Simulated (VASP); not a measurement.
Here is a VASP 6.6.1 calculation.

File INCAR:

```
SYSTEM = TaN
  ALGO = Normal
  EDIFF = 1E-7
  EDIFFG = -0.002
  ENCUT = 600
  GGA = CA
  GGA_COMPAT = .False.
  IBRION = 2
  ISIF = 3
  ISMEAR = 0
  LASPH = .True.
  LCHARG = .False.
  LREAL = .False.
  LWAVE = .False.
  NELM = 120
  NELMIN = 4
  NSW = 100
  PREC = Accurate
  SIGMA = 0.1
```

Contents of KPOINTS:

```
k-points
0
Gamma
  16 16 16
  0 0 0
```

File POSCAR:

```
TaN
1.0
    0.0000000000      2.1747615136      2.1747615136
    2.1747615136      0.0000000000      2.1747615136
    2.1747615136      2.1747615136      0.0000000000
Ta N
1 1
Direct
    0.0000000000      0.0000000000      0.0000000000
    0.5000000000      0.5000000000      0.5000000000
```

Potentials or basis: VASP PAW LDA potentials, release 64 (Ta_pv, N).

The run is started by

```bash
$ cat potpaw_LDA.64/Ta_pv/POTCAR potpaw_LDA.64/N/POTCAR > POTCAR
$ mpirun -np 1 vasp_std > vasp.out
```

Q: What does it give for the space group after relaxing (to 0.1 Å)?

A: Fm-3m (No. 225).

Q: Predict the relaxed volume.

A: 10.33 Å³/atom.

The path:
```
step  energy change (eV)  largest force (eV/Å)  pressure (GPa)  volume (Å³)
   1              0.0000                0.0000            1.73        20.57
   2              0.0026                0.0000           -4.20        20.90
   3             -0.0005                0.0000            0.00        20.67
```

Caveat: the highest band is partly filled, so the run has too few bands.

Timing: the LDA cell relaxation behind this (2 atoms in its input) needed 97 s of wall time on one MPI rank of Intel Xeon (Emerald Rapids). The host was shared with other jobs, which can slow a run.
